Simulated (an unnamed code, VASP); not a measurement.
## Two plane-wave programs on Pd

```
Pd
1.0
     2.73152    0.00000    0.00000
    -1.36576    2.36557    0.00000
     0.00000    0.00000    9.02781
Pd
4
Direct
  0.00000 0.00000 0.00000
  0.00000 0.00000 0.50000
  0.33333 0.66667 0.25000
  0.66667 0.33333 0.75000
```

Alike in both runs: functional PBEsol; k mesh 13 × 13 × 4; occupations fermi-dirac, width 0.05 eV; collinear spin.

The unnamed code relaxed the structure, and its values are those at the end. VASP's run is a single point on that final structure, the one shown.

|  | VASP | unnamed code |
| --- | --- | --- |
| version | VASP 6.6.1 | unnamed code |
| potentials or method | VASP PAW PBE potentials, release 64 (Pd) | plane waves (420 eV) with PAW, scalar-relativistic |
| plane-wave cutoff (eV) | 500 | 420 |
| valence electrons in the cell | 40 | 72 |

```tsv
	VASP	unnamed code	unnamed code less VASP
pressure (GPa)	-0.3	0.0	+0.28
net moment per atom (μB)	0.00	0.00	-0.001
```

VASP's potentials were made for PBE, not for PBEsol, and the unnamed code warns of the same on its side. The functional is the same, so the differences come from potentials, cutoffs and numerics. VASP's potentials hold 40 valence electrons a cell and the unnamed code's 72, so a difference there can come from the potentials and not from the codes. The unnamed code's warnings: seeded moment not kept.

How long it took:

|  | unnamed code | VASP |
| --- | --- | --- |
| wall time | 35 s | not given |
| run on | 2 threads | 1 core |
| processor | Intel Xeon 6975P-C (Granite Rapids) | virtual AMD Turin |
| launch command | not recorded | `mpirun -np 1 vasp_std > vasp.out` |

Each run was timed once on a host shared with other jobs, which can slow it. The unnamed code's time covers its whole relaxation, of 6 steps. The unnamed code was a development build. These times show the scale of the cost.
